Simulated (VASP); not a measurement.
## BaH2: single point with PBEsol

BaH2:

```xyz
12
Lattice="6.8370 0.0000 0.0000 0.0000 4.1956 0.0000 0.0000 0.0000 7.9100" Properties=species:S:1:pos:R:3 pbc="T T T"
Ba    5.0574    3.1467    0.8809
Ba    5.1981    1.0489    4.8360
Ba    1.6389    3.1467    3.0741
Ba    1.7796    1.0489    7.0291
H     2.4203    3.1467    0.6842
H     0.9982    1.0489    4.6392
H     5.8388    3.1467    3.2708
H     4.4167    1.0489    7.2258
H     6.5430    3.1467    6.5337
H     3.7125    1.0489    2.5787
H     3.1245    3.1467    5.3314
H     0.2940    1.0489    1.3763
```

* Program: VASP 6.6.1
* Task: single point
* Functional: PBEsol
* Potentials or basis: VASP PAW PBE potentials, release 64 (Ba_sv, H)
* Cutoff: 520 eV
* k mesh: 4 × 7 × 4
* Occupations: fermi-dirac, width 0.05 eV
* Spin: no spin polarisation

* Pressure: -1.5 GPa
* Largest force: 0.313 eV/Å
* Band gap on the k mesh: 2.77 eV (least direct gap 3.23 eV)

Forces in eV/Å, atoms in the order of the input:
```
Ba  -0.049  0.000 -0.131
Ba   0.049  0.000 -0.131
Ba  -0.049  0.000  0.131
Ba   0.049  0.000  0.131
H    0.060  0.000 -0.307
H   -0.060  0.000 -0.307
H    0.060  0.000  0.307
H   -0.060  0.000  0.307
H    0.134  0.000 -0.103
H   -0.134  0.000 -0.103
H    0.134  0.000  0.103
H   -0.134  0.000  0.103
```

Stress tensor (GPa, compression positive):
```
-1.27  0.00  0.00
 0.00 -2.24  0.00
 0.00  0.00 -0.98
```

Levels at points of the mesh, in eV from the valence-band top:
```
           k point  band 21  band 22  band 23  band 24  band 25  band 26  band 27  band 28
(0.00, 0.00, 0.00)    -0.70    -0.58    -0.18     0.00     3.41     3.69     4.01     4.30
(0.50, 0.00, 0.00)    -0.54    -0.54    -0.11    -0.11     3.29     3.29     3.72     3.72
(0.00, 0.00, 0.50)    -0.48    -0.48    -0.25    -0.25     3.22     3.22     3.60     3.60
(0.50, 0.00, 0.50)    -0.63    -0.63    -0.37    -0.37     3.20     3.20     3.33     3.33
```

Wall time 3.9 min on 1 thread of Intel(R) Xeon(R) Platinum 8259CL CPU @ 2.50GHz (Skylake/Cascade Lake), on a shared host, peak memory 0.44 GiB.

Caveat: the PAW data sets were made with another functional, which shifts forces and pressure a little; spin-orbit coupling is left out, which moves the levels of the heavy elements. Expect the measured gap to be larger: semilocal functionals such as PBEsol lack the derivative discontinuity.
